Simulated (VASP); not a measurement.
The system is Ba4Er.

```
Ba Er
1.0
    -3.68151    3.68151    3.68151
     3.68151   -3.68151    3.68151
     3.68151    3.68151   -3.68151
Ba Er
4 1
Direct
  0.50000 0.50000 0.50000
  0.00000 0.00000 0.50000
  0.00000 0.50000 0.00000
  0.50000 0.00000 0.00000
  0.00000 0.00000 0.00000
```

The cell was generated, and may not be a known phase.

| Property | Result |
| --- | --- |
| Program | VASP 6.6.1 |
| Task | relaxation of cell and atoms |
| Functional | PBE |
| Potentials or basis | VASP PAW PBE potentials, release 64 (Ba_sv, Er_3), 4f in core |
| Cutoff | 500 eV |
| k mesh | 3 × 3 × 3 |
| Occupations | gaussian, width 0.2 eV |
| Spin | no spin polarisation |

At the start: pressure 8.5 GPa; volume 39.92 Å³/atom.

**Question.** Where does the relaxation end?

**Answer.** Over 4 steps the energy falls by 471.7 meV/atom and the volume is 64.07 Å³/atom (+60.5 %); space group Im-3m (No. 229, to 0.1 Å) before and after.

Step by step:
```tsv
step	energy change (eV)	largest force (eV/Å)	pressure (GPa)	volume (Å³)
1	0.0000	0.0000	8.52	199.59
2	-2.0379	0.0000	2.14	267.41
3	-2.3374	0.0000	0.45	306.97
4	-2.3585	0.0000	0.07	320.34
```

Final structure:
```cif
data_structure
_symmetry_space_group_name_H-M 'P 1'
_symmetry_Int_Tables_number 1
_cell_length_a 7.4658
_cell_length_b 7.4658
_cell_length_c 7.4658
_cell_angle_alpha 109.471
_cell_angle_beta 109.471
_cell_angle_gamma 109.471
_cell_volume 320.34
loop_
_atom_site_label
_atom_site_type_symbol
_atom_site_fract_x
_atom_site_fract_y
_atom_site_fract_z
_atom_site_occupancy
Ba1 Ba 0.50000 0.50000 0.50000 1
Ba2 Ba 0.00000 0.00000 0.50000 1
Ba3 Ba 0.00000 0.50000 0.00000 1
Ba4 Ba 0.50000 0.00000 0.00000 1
Er1 Er 0.00000 0.00000 0.00000 1
```

Caveat: the k points lie up to 0.34 Å⁻¹ apart in the final cell, too coarse for converged energies and pressures of a metal; the volume moved by over 15 % at a fixed basis, so the end points are rough.

The PBE cell relaxation behind this (5 atoms in its input) took 93 s on one MPI rank of AMD EPYC 9R45 (Zen 5). Launch command: `mpirun -np 1 vasp_std > vasp.out`. The host was shared with other jobs.
